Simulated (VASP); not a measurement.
Runs of VASP 6.6.1 on C. The structure is that of space group Im-3m (No. 229), or close to it. The cells are those of the table. 

```tsv
task	level	potentials or basis	cell	smearing	gap on the mesh (eV)	pressure (GPa)
relaxation of cell and atoms	LDA	VASP PAW LDA potentials, release 64 (C)	relaxed from a = 2.036 Å, angles 109.5°, 1 atom	fermi-dirac 0.1 eV	none	0.0
single point	LDA	VASP PAW LDA potentials, release 64 (C)	a = 1.960 Å, angles 109.5°, 1 atom	methfessel-paxton 0.15 eV	none	22.8
single point	LDA	VASP PAW LDA potentials, release 64 (C)	a = 2.015 Å, angles 109.5°, 1 atom	fermi-dirac 0.1 eV	none	0.4
single point	PBE	VASP PAW PBE potentials, release 64 (C)	a = 1.700 Å, angles 109.5°, 1 atom	fermi-dirac 0.1 eV	none	(a)
```

Alike in all rows: no spin polarisation; k mesh 22 × 22 × 22; cutoff (eV) 600.

Task: Fill in the values left out.

Result: (a) 329.0.

Caveats: the cell stands under pressure (at least some runs).

A gap of «none» marks levels without a gap at the run's occupations.

Wall time of the runs: PBE single point, 6 s; LDA single point (2 runs), 8.6 to 10 s each; LDA cell relaxation, 17 s. They ran on one MPI rank of Intel Xeon (Emerald Rapids) or Intel Xeon 8481C. Each time covers all that its run computed. The hosts were shared, so the times are rough.
